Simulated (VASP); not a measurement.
# GaSb (I-4m2) in VASP: notebook

GaSb is run at these levels: LDA; tasks: single point.

Everything below comes from runs of VASP 6.6.1. Logs are shortened: lines on timing, memory, paths and dates and some standing lists are left out, and cuts for length are marked.

## 1. The cell of the first run

The structure is tetragonal, space group I-4m2 (No. 119). Conventional cell: a = 5.381 Å, b = 5.381 Å, c = 2.831 Å, α = 90.00°, β = 90.00°, γ = 90.00°. Ga (site symmetry -4m2) has 8 Sb at 2.78 to 3.43 Å and 2 Ga at 2.83 Å within 3.7 Å. Sb (site symmetry -4m2) has 8 Ga at 2.78 to 3.43 Å and 2 Sb at 2.83 Å within 3.7 Å.

## 2. Single point, LDA

Input file INCAR:

```
SYSTEM = GaSb
PREC = Accurate
ENCUT = 520
EDIFF = 1E-7
ISMEAR = 0
SIGMA = 0.15
LREAL = .FALSE.
LASPH = .TRUE.
NELM = 80
ALGO = Normal
ISIF = 2
LWAVE = .FALSE.
LCHARG = .FALSE.
GGA = CA
NBANDS = 16
```

Input file KPOINTS:

```
regular mesh
0
G
  16 16 16
  0 0 0
```

Input file POSCAR:

```
GaSb
1.0
   -2.6903114696      2.6903114696      1.4155500000
    2.6903114696     -2.6903114696      1.4155500000
    2.6903114696      2.6903114696     -1.4155500000
Ga Sb
1 1
Direct
    0.2500000000      0.7500000000      0.5000000000
    0.0000000000      0.0000000000      0.0000000000
```

Potentials or basis: VASP PAW LDA potentials, release 64 (Ga_d, Sb).

The run is started by

```bash
$ cat potpaw_LDA.64/Ga_d/POTCAR potpaw_LDA.64/Sb/POTCAR > POTCAR
$ mpirun -np 1 vasp_std > vasp.out
```

OUTCAR:

```text
SYSTEM = GaSb
   PREC = Accurate
   ENCUT = 520
   EDIFF = 1E-7
   ISMEAR = 0
   LREAL = .FALSE.
   LASPH = .TRUE.
   NELM = 80
   ISIF = 2
   GGA = CA

 ion  position               nearest neighbor table
   1  0.250  0.750  0.500-   2 2.78   2 2.78   2 2.78   2 2.78
   2  0.000  0.000  0.000-   1 2.78   1 2.78   1 2.78   1 2.78

  LATTYP: Found a body centered tetragonal cell.
 ALAT       =     5.3806229392
 C/A-ratio  =     0.5261658421

  Lattice vectors:

 A1 = (  -2.6903114696,   2.6903114696,   1.4155500000)
 A2 = (   2.6903114696,  -2.6903114696,   1.4155500000)
 A3 = (   2.6903114696,   2.6903114696,  -1.4155500000)

Analysis of symmetry for initial positions (statically):
=====================================================================
 Subroutine PRICEL returns:
 Original cell was already a primitive cell.

 Routine SETGRP: Setting up the symmetry group for a
 body centered tetragonal supercell.

 Subroutine GETGRP returns: Found  8 space group operations
 (whereof  8 operations were pure point group operations)
 out of a pool of 16 trial point group operations.

The static configuration has the point symmetry D_2d.

Analysis of symmetry for dynamics (positions and initial velocities):
=====================================================================
 Subroutine PRICEL returns:
 Original cell was already a primitive cell.

 Routine SETGRP: Setting up the symmetry group for a
 body centered tetragonal supercell.

 Subroutine GETGRP returns: Found  8 space group operations
 (whereof  8 operations were pure point group operations)
 out of a pool of 16 trial point group operations.

The dynamic configuration has the point symmetry D_2d.

 Subroutine INISYM returns: Found  8 space group operations
 (whereof  8 operations are pure point group operations),
 and found     1 'primitive' translations

----------------------------------------------------------------------------------------

                                     Primitive cell

  volume of cell :      40.9817

  direct lattice vectors                    reciprocal lattice vectors
    -2.690311470  2.690311470  1.415550000     0.000000000  0.185852087  0.353219597
     2.690311470 -2.690311470  1.415550000     0.185852087  0.000000000  0.353219597
     2.690311470  2.690311470 -1.415550000     0.185852087  0.185852087  0.000000000

  length of vectors
     4.059474524  4.059474524  4.059474524     0.399130407  0.399130407  0.262834541

  position of ions in fractional coordinates (direct lattice)
     0.250000000  0.750000000  0.500000000
     0.000000000  0.000000000  0.000000000

[... 77 lines left out ...]
   LREAL  =      F    real-space projection
   EDIFFG = 0.1E-05   stopping-criterion for IOM
   NSW    =      0    number of steps for IOM
   IBRION =     -1    ionic relax: 0-MD 1-quasi-New 2-CG
   NFREE  =      0    steps in history (QN), initial steepest desc. (CG)
   ISIF   =      2    stress and relaxation
   ISYM   =      2    0-nonsym 1-usesym 2-fastsym
   POTIM  = 0.5000    time-step for ionic-motion
   TEBEG  =    0.0;   TEEND  =   0.0 temperature during run
   PSTRESS=    0.0 pullay stress
   NELECT =      18.0000    total number of electrons
   NUPDOWN=      -1.0000    fix difference up-down
   EMIN   =  10.00;   EMAX   =-10.00  energy-range for DOS
   EFERMI =   0.00;   METHOD = LEGACY
   ISMEAR =     0;   SIGMA  =   0.15  broadening in eV -4-tet -1-fermi 0-gaus
   EFERMI_NEDOS =   21; number of points for ismear=-14 and -15
   IALGO  =     38    algorithm
   IMIX   =      4    mixing-type and parameters
     AMIX     =   0.40;   BMIX     =  1.00
     AMIX_MAG =   1.60;   BMIX_MAG =  1.00
  volume/ion in A,a.u.               =      20.49       138.28
  Fermi-wavevector in a.u.,A,eV,Ry     =   1.244425  2.351623 21.069910  1.548595
  Thomas-Fermi vector in A             =   2.378693
   LORBIT       =      0    0 simple, 1 ext, 2 COOP (PROOUT), +10 PAW based schemes
   GGA     = CA    functional components
   LHFCALC =     F    Hartree Fock is set to
   AEXX    =    0.0000 exact exchange contribution
   IVDW    =     0    specifies the selected vdW correction
   LEPSILON=     F    determine dielectric tensor
   LRPA    =     F    only Hartree local field effects (RPA)
 non-spin polarized calculation
 Gauss-broadening in eV      SIGMA  =   0.15
  energy-cutoff  :      520.00
  volume of cell :       40.98
 maximum number of plane-waves:      1128
   NGX = 15   NGY = 15   NGZ = 15

 number of electron      18.0000008 magnetization

 Free energy of the ion-electron system (eV)
  ---------------------------------------------------
  ext. energy  EPLUGINS =         0.00000000
  ---------------------------------------------------
  free energy    TOTEN  =        -8.25769660 eV

  energy without entropy =       -8.25008607  energy(sigma->0) =       -8.25389133

 E-fermi :   8.3982     XC(G=0): -11.2172

 val. band max:        8.3873835205   @ k =   0.3125   0.1250   0.0000
 cond. band min:       8.4211362310   @ k =   0.4375   0.3125   0.1250
 fundamental gap:      0.0337527105
 Fermi energy:         8.3981769673

 k-point     1 :       0.0000    0.0000    0.0000
  band No.  band energies     occupation
      1      -6.9017      2.00000
      2      -6.7391      2.00000
      3      -6.7364      2.00000
      4      -6.6378      2.00000
      5      -6.6378      2.00000
      6      -4.9677      2.00000
[... 433 lines left out ...]
      3      -6.7357      2.00000
      4      -6.6379      2.00000
      5      -6.6374      2.00000
      6      -4.9313      2.00000
[... 8 lines left out ...]
     15      19.1867      0.00000
     16      19.2115      0.00000

 [... further k-points ...]

------------------------ aborting loop because EDIFF is reached ----------------------------------------

  FORCE on cell =-STRESS in cart. coord.  units (eV):
  Direction    XX          YY          ZZ          XY          YZ          ZX
  --------------------------------------------------------------------------------------
  -------------------------------------------------------------------------------------
  Total        1.1607672      1.1607672      3.3117265      0.0000000     -0.0000000      0.0000000
  in kB       45.3800936     45.3800936    129.4716582      0.0000000     -0.0000000      0.0000000
  external PRESSURE =      73.4106151 kB  Pullay stress =       0.0000000 kB

 VOLUME and BASIS-vectors are now :
 -----------------------------------------------------------------------------
  energy-cutoff  :      520.00
  volume of cell :       40.98
      direct lattice vectors                 reciprocal lattice vectors
    -2.690311470  2.690311470  1.415550000     0.000000000  0.185852087  0.353219597
     2.690311470 -2.690311470  1.415550000     0.185852087  0.000000000  0.353219597
     2.690311470  2.690311470 -1.415550000     0.185852087  0.185852087  0.000000000

 POSITION                                       TOTAL-FORCE (eV/Angst)
 -----------------------------------------------------------------------------------
      2.69031      0.00000      0.70778        -0.000000     -0.000000     -0.000000
      0.00000      0.00000      0.00000         0.000000      0.000000      0.000000
 -----------------------------------------------------------------------------------
    total drift:                               -0.000000      0.000000      0.000000

  FREE ENERGIE OF THE ION-ELECTRON SYSTEM (eV)
  ---------------------------------------------------
  free  energy   TOTEN  =        -8.2576965962 eV

  energy  without entropy=       -8.2500860726  energy(sigma->0) =       -8.25389133
```

It took 94 s on 1 thread of Intel Xeon 6975P-C (Granite Rapids), shared host; peak memory 0.34 GiB.

What came out:

| Property | Result |
| --- | --- |
| Free energy | -8.2577 eV |
| Pressure | 7.3 GPa |
| Band gap on the k mesh | zero (bands 9 and 10 overlap by 4.84 eV) |

Levels at points of the mesh, in eV from the Fermi level:
```csv
k point,band 5,band 6,band 7,band 8,band 9,band 10,band 11,band 12,band 13,band 14
"(0.00, 0.00, 0.00)",-15.04,-13.37,-3.59,-2.76,-2.76,2.79,7.14,7.14,7.65,9.54
"(0.50, 0.00, 0.00)",-14.98,-8.05,-6.30,-2.71,-1.51,-1.40,2.31,3.50,5.55,7.93
"(0.50, 0.50, 0.00)",-15.03,-11.78,-9.22,-0.62,1.32,1.64,1.77,6.83,8.67,10.24
"(0.50, 0.50, 0.50)",-15.03,-10.41,-6.86,-6.10,-6.10,5.83,7.14,10.70,10.70,13.33
```

Caveat: the stress differs along the axes, from 5 to 13 GPa; spin-orbit coupling is left out, which moves the levels of the heavy elements.

## 3. Single point, LDA

Input file INCAR:

```
  PREC = Accurate
  ENCUT = 520
  EDIFF = 1E-6
  ISMEAR = 0
  SIGMA = 0.15
  LREAL = F
  LASPH = T
  NELM = 100
  ALGO = Normal
  ISIF = 2
  LWAVE = F
  LCHARG = F
  GGA = CA
  NBANDS = 16
```

Input file KPOINTS:

```
Automatic mesh
0
Gamma
  16 16 16
```

Input file POSCAR:

```
GaSb
1.0
   -2.6454500000      2.6454500000      1.4617000000
    2.6454500000     -2.6454500000      1.4617000000
    2.6454500000      2.6454500000     -1.4617000000
Ga Sb
1 1
Direct
    0.2500000000      0.7500000000      0.5000000000
    0.0000000000      0.0000000000      0.0000000000
```

Potentials or basis: VASP PAW LDA potentials, release 64 (Ga_d, Sb).

The run is started by

```bash
$ cat potpaw_LDA.64/Ga_d/POTCAR potpaw_LDA.64/Sb/POTCAR > POTCAR
$ mpirun -np 1 vasp_std > vasp.out
```

Wall time 82 s (1 thread of Intel Xeon 6975P-C (Granite Rapids), shared host); peak memory 0.34 GiB.

The run converged. Its results:

* Free energy: -8.2994 eV
* Pressure: 7.1 GPa
* Band gap on the k mesh: zero (bands 9 and 10 overlap by 5.34 eV)

Stress tensor (GPa, compression positive):
```
6.07 0.00 0.00
0.00 6.07 0.00
0.00 0.00 9.02
```

Levels at points of the mesh, in eV from the Fermi level:
```csv
k point,band 7,band 8,band 9,band 10,band 11,band 12
"(0.00, 0.00, 0.00)",-3.03,-2.53,-2.53,2.98,6.76,7.62
"(0.50, 0.00, 0.00)",-6.40,-2.66,-1.66,-1.47,2.22,3.56
"(0.50, 0.50, 0.00)",-9.19,-0.28,1.56,2.13,2.21,5.91
"(0.50, 0.50, 0.50)",-6.66,-6.05,-6.05,4.77,6.09,11.49
```

Caveat: the cell stands under pressure; spin-orbit coupling is left out, which moves the levels of the heavy elements.

The gap in the log of VASP goes by the Fermi energy; the results here count the filled bands.